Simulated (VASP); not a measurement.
Wanted: the native input for a VASP 6.6.1 run.

* Task: single point
* Functional: LDA
* Potentials or basis: VASP PAW LDA potentials, release 64 (Hf_pv, N)
* Cutoff: 520 eV
* k mesh: 16 × 16 × 16
* Occupations: gaussian, width 0.15 eV
* Spin: no spin polarisation
* Dipole correction: no
* Further INCAR settings: ALGO = Normal; EDIFF = 1e-06; NBANDS = 14

The structure of HfN lies in POSCAR:

```
HfN
1.0
    0.0000000000      2.4548220000      2.4548220000
    2.4548220000      0.0000000000      2.4548220000
    2.4548220000      2.4548220000      0.0000000000
Hf N
1 1
Direct
    0.0000000000      0.0000000000      0.0000000000
    0.7764589063      0.7411803646      0.7411803646
```

This cell differs from its parent crystal: all N atoms moved -0.075 Å, as atom 2 towards its neighbour atom 1 (Hf) at 2.126 Å.

One way to write it, as run:

INCAR

```
PREC     = Accurate       # precision mode
ENCUT    = 520            # plane-wave cutoff, eV
EDIFF    = 1E-6           # SCF threshold, eV
ISMEAR   = 0              # smearing method
SIGMA    = 0.15           # smearing width, eV
LREAL    = F              # projectors in reciprocal space
LASPH    = T              # aspherical terms in the spheres
NELM     = 100            # most SCF steps
ALGO     = Normal         # electronic algorithm
ISIF     = 2              # what is computed and relaxed
LWAVE    = F              # write WAVECAR
LCHARG   = F              # write CHGCAR
NBANDS   = 14             # bands
```

KPOINTS

```
regular mesh
0
Gamma
  16 16 16
```

Potentials or basis: VASP PAW LDA potentials, release 64 (Hf_pv, N).

Command:

```console
$ cat potpaw_LDA.64/Hf_pv/POTCAR potpaw_LDA.64/N/POTCAR > POTCAR
$ mpirun -np 1 vasp_std > vasp.out
```

It gave:

```json
{"Pressure": "-9.4 GPa", "Largest force": "0.754 eV/Å", "Band gap on the k mesh": "zero (an odd number of electrons rules out a gap without spin polarisation)"}
```

Caveat: the cell differs from its parent crystal (all N atoms moved -0.075 Å, as atom 2 towards its neighbour atom 1 (Hf) at 2.126 Å); the cell stands under tension; spin-orbit coupling is left out, which moves the levels of the heavy elements; an odd number of electrons without spin polarisation forces a metal; a magnetic or distorted state may lie lower.

It took 2.4 min on 1 thread of Intel(R) Xeon(R) Platinum 8259CL CPU @ 2.50GHz (Skylake/Cascade Lake), with other jobs on the host, peak memory 0.29 GiB.
